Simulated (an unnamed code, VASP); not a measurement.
MgO in VASP and in the unnamed code

File INCAR:

```
PREC = Accurate
ENCUT = 840
EDIFF = 1E-6
ISMEAR = 0
SIGMA = 0.02
LREAL = False
LASPH = True
NELM = 120
ALGO = Normal
ISIF = 2
LWAVE = False
LCHARG = True
GGA = PE
IVDW = 12
LELF = True
LVHAR = True
NBANDS = 15
GGA_COMPAT = False
```

The input KPOINTS:

```
regular mesh
0
Gamma
  10 10 10
```

Contents of POSCAR:

```
MgO
1.0
    0.0000000000      2.0825777921      2.0825777921
    2.0825777921      0.0000000000      2.0825777921
    2.0825777921      2.0825777921      0.0000000000
Mg O
1 1
Direct
    0.0000000000      0.0000000000      0.0000000000
    0.5000000000      0.5000000000      0.5000000000
```

Input for the unnamed code:

```yaml
crystal:
  lattice:
    - [0.0, 2.0825777921, 2.0825777921]
    - [2.0825777921, 0.0, 2.0825777921]
    - [2.0825777921, 2.0825777921, 0.0]
  atoms:
    - { symbol: Mg, position: [0.0, 0.0, 0.0] }
    - { symbol: O, position: [0.5, 0.5, 0.5] }
basis:
  ecutwfc: 420
kpoints:
  mp_grid: { grid: [10, 10, 10] }
hamiltonian:
  xc: pbe
  dispersion: d3bj
  pseudopotentials: { kind: paw }
scf:
  occupations: { method: gaussian, width: 0.02 }
output:
  forces: true
  stress: true
  eigenvalues: true
```

Alike in both runs: task single point; functional PBE; dispersion D3(BJ); k mesh 10 × 10 × 10; occupations gaussian, width 0.02 eV; no spin polarisation.

|  | VASP | unnamed code |
| --- | --- | --- |
| version | VASP 6.6.1 | unnamed code |
| potentials or method | VASP PAW PBE potentials, release 64 (Mg_sv, O) | scalar-relativistic, plane waves, PAW |
| plane-wave cutoff (eV) | 840 | 420 |
| valence electrons in the cell | 16 | 16 |

VASP gave:

```
gap on the k mesh at the Fermi level (eV) : 5.07
least direct gap on the mesh (eV)         : 5.07
pressure (GPa)                            : 5.3
```

**Question.** What did the unnamed code give for the same quantities?

**Answer.** gap on the k mesh at the Fermi level (eV): 5.08; least direct gap on the mesh (eV): 5.08; pressure (GPa): 5.2.

Cost of the runs:

|  | VASP | unnamed code |
| --- | --- | --- |
| wall time | not given | 0.27 s |
| run on | 1 core | 4 threads |
| processor | AMD EPYC 7R13 (Zen 3) | Intel Xeon 6975P-C (Granite Rapids) |
| launch command | `mpirun -np 1 vasp_std > vasp.out` | `dft run input.yaml --threads 4 --pin off --max-ram 10240MiB --backend cpu --events-out ev --progress --plain --runs-dir out` |

Each time is that of a single run on a shared host, so it is rough. A run may also have computed things that aren't shown. The unnamed code was a development build. These times show the scale of the cost.
